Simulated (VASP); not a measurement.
Set up this calculation in VASP 6.6.1, as the native input.

| Property | Result |
| --- | --- |
| Task | single point |
| Functional | PBEsol |
| Potentials or basis | VASP PAW PBE potentials, release 64 (Pb_d) |
| Cutoff | 520 eV |
| k mesh | 12 × 12 × 7 |
| Occupations | fermi-dirac, width 0.05 eV |
| Spin | no spin polarisation |
| Dipole correction | no |
| Further INCAR settings | ALGO = Normal; EDIFF = 1e-06; NBANDS = 21 |

The structure of Pb lies in POSCAR:

```
Pb
1.0
    3.4800006906      0.0348000069      0.0348000069
   -1.7098626553      2.9963689998      0.0127376866
    0.0559000000      0.0559000000      5.5900000000
Pb
2
Direct
    0.3333333333      0.6666666667      0.2500000000
    0.6666666667      0.3333333333      0.7500000000
```

This cell differs from its parent crystal: equal xy, yz and zx shear strains of +2 %.

One way to write it, as run:

INCAR

```
SYSTEM = Pb
ALGO     = Normal         ! electronic algorithm
EDIFF    = 1E-6           ! SCF threshold, eV
ENCUT    = 520            ! plane-wave cutoff, eV
GGA      = PS             ! functional
ISIF     = 2              ! what is computed and relaxed
ISMEAR   = -1             ! smearing method
LASPH    = .True.         ! aspherical terms in the spheres
LCHARG   = .False.        ! write CHGCAR
LREAL    = .False.        ! projectors in reciprocal space
LWAVE    = .False.        ! write WAVECAR
NBANDS   = 21             ! bands
NELM     = 80             ! most SCF steps
PREC     = Accurate       ! precision mode
SIGMA    = 0.05           ! smearing width, eV
```

KPOINTS

```
k-points
0
Gamma
  12 12 7
  0 0 0
```

Potentials or basis: VASP PAW PBE potentials, release 64 (Pb_d).

Run with:

```sh
$ cat potpaw_PBE.64/Pb_d/POTCAR > POTCAR
$ mpirun -np 1 vasp_std > vasp.out
```

It gave:

- Pressure: 0.9 GPa
- Largest force: 0.006 eV/Å
- Band gap on the k mesh: zero (bands 14 and 15 overlap by 7.55 eV)

Caveat: the cell differs from its parent crystal (equal xy, yz and zx shear strains of +2 %); the PAW data sets were made with another functional, which shifts forces and pressure a little; spin-orbit coupling is left out, which moves the levels of the heavy elements.

Run time: 8.6 min on 1 thread of Intel Xeon 8481C, on a shared host, peak memory 0.56 GiB.
